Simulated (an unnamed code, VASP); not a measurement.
One calculation of Li, two programs

File INCAR:

```
ALGO     = Normal         # electronic algorithm
EDIFF    = 1E-6           # SCF threshold, eV
ENCUT    = 750            # plane-wave cutoff, eV
GGA      = PE             # functional
GGA_COMPAT= F            
ISIF     = 2              # what is computed and relaxed
ISMEAR   = 0              # smearing method
LASPH    = T              # aspherical terms in the spheres
LCHARG   = F              # write CHGCAR
LREAL    = F              # projectors in reciprocal space
LWAVE    = F              # write WAVECAR
NBANDS   = 8              # bands
NELM     = 120            # most SCF steps
PREC     = Accurate       # precision mode
SIGMA    = 0.1            # smearing width, eV
```

KPOINTS

```
k-points
0
Gamma
  6 6 6
```

Contents of POSCAR:

```
Li
1.0
    2.6246544800      0.0000000000      0.0000000000
    0.0000000000      2.6246544800      0.0000000000
    0.0000000000      0.0000000000      3.2984350600
Li
1
Direct
    0.5000000000      0.5000000000      0.5000000000
```

Input for the unnamed code:

```yaml
crystal:
  lattice:
    - [2.62465448, 0.0, 0.0]
    - [0.0, 2.62465448, 0.0]
    - [0.0, 0.0, 3.29843506]
  atoms:
    - { symbol: Li, position: [0.5, 0.5, 0.5] }
basis:
  ecutwfc: 420
kpoints:
  mp_grid: { grid: [6, 6, 6] }
hamiltonian:
  xc: pbe
scf:
  occupations: { method: gaussian, width: 0.1 }
  lower_state_search: "off"
output:
  forces: true
  stress: true
  eigenvalues: true
```

Alike in both runs: task single point; functional PBE; k mesh 6 × 6 × 6; occupations gaussian, width 0.1 eV; no spin polarisation.

|  | VASP | unnamed code |
| --- | --- | --- |
| version | VASP 6.6.1 | unnamed code |
| potentials or method | VASP PAW PBE potentials, release 64 (Li_sv) | scalar-relativistic, plane waves, PAW |
| plane-wave cutoff (eV) | 750 | 420 |
| valence electrons in the cell | 3 | 3 |

VASP gave:

```
gap on the k mesh at the Fermi level (eV)                     : none
pressure (GPa)                                                : -0.3
traceless stress, the component that is largest in VASP (GPa) : -7.24
```

Question: Estimate the unnamed code's values.

Answer: gap on the k mesh at the Fermi level (eV): none; pressure (GPa): -0.2; traceless stress, the component that is largest in VASP (GPa): -7.22.

A gap of «none» marks a metal or a gap that the smearing closes. The functional is the same, so the differences come from potentials, cutoffs and numerics.

The k mesh is coarse, so the values compare programs but aren't converged.

Run times:

- unnamed code: 0.48 s of wall time on 1 thread of an Intel Xeon at 2.7 GHz, started by `dft run input.yaml --threads 1 --pin off --max-ram 2560MiB --backend cpu --events-out ev --progress --plain --runs-dir out`.

Each run was timed once on a host shared with other jobs, which can slow it. A run may also have computed things that aren't shown. The unnamed code was a development build.
